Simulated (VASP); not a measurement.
Set up this calculation in VASP 6.6.1, as the native input.

```
Task                   : single point
Functional             : PBE
Potentials or basis    : VASP PAW PBE potentials, release 64 (Ga_d, P, N)
Cutoff                 : 600 eV
k mesh                 : 5 × 5 × 3
Occupations            : gaussian, width 0.15 eV
Spin                   : no spin polarisation
Dipole correction      : no
Further INCAR settings : ALGO = Normal; EDIFF = 1e-06; NBANDS = 26
```

The structure of Ga2PN lies in POSCAR:

```
Ga2PN
1.0
    2.9321148490      0.0000000000      0.0000000000
    0.0000000000      2.9321148490      0.0000000000
    0.0000000000      0.0000000000      6.2152254103
Ga P N
2 1 1
Direct
    0.0000000000      0.0000000000      0.7043736836
    0.0000000000      0.0000000000      0.2956263164
    0.5000000000      0.5000000000      0.0000000000
    0.5000000000      0.5000000000      0.5000000000
```

The cell was generated, and may not be a known phase.

One way to write it, as run:

INCAR

```
PREC     = Accurate       # precision mode
ENCUT    = 600            # plane-wave cutoff, eV
EDIFF    = 1E-6           # SCF threshold, eV
ISMEAR   = 0              # smearing method
SIGMA    = 0.15           # smearing width, eV
LREAL    = F              # projectors in reciprocal space
LASPH    = T              # aspherical terms in the spheres
NELM     = 120            # most SCF steps
ALGO     = Normal         # electronic algorithm
ISIF     = 2              # what is computed and relaxed
LWAVE    = F              # write WAVECAR
LCHARG   = F              # write CHGCAR
GGA      = PE             # functional
NBANDS   = 26             # bands
GGA_COMPAT= F
```

KPOINTS

```
Automatic mesh
0
Gamma
  5 5 3
```

Potentials or basis: VASP PAW PBE potentials, release 64 (Ga_d, P, N).

Launch:

```console
$ cat potpaw_PBE.64/Ga_d/POTCAR potpaw_PBE.64/P/POTCAR potpaw_PBE.64/N/POTCAR > POTCAR
$ mpirun -np 1 vasp_std > vasp.out
```

Results of the run:

```yaml
Pressure: 0.0 GPa
Largest_force: 0.021 eV/Å
Band_gap_on_the_k_mesh: zero (bands 18 and 19 overlap by 2.67 eV)
```

Caveat: the k points lie up to 0.43 Å⁻¹ apart, too coarse for converged energies and pressures of a metal.

It took 14 s on 1 thread of Intel(R) Xeon(R) Processor (Emerald Rapids) (shared host), peak memory 0.18 GiB.
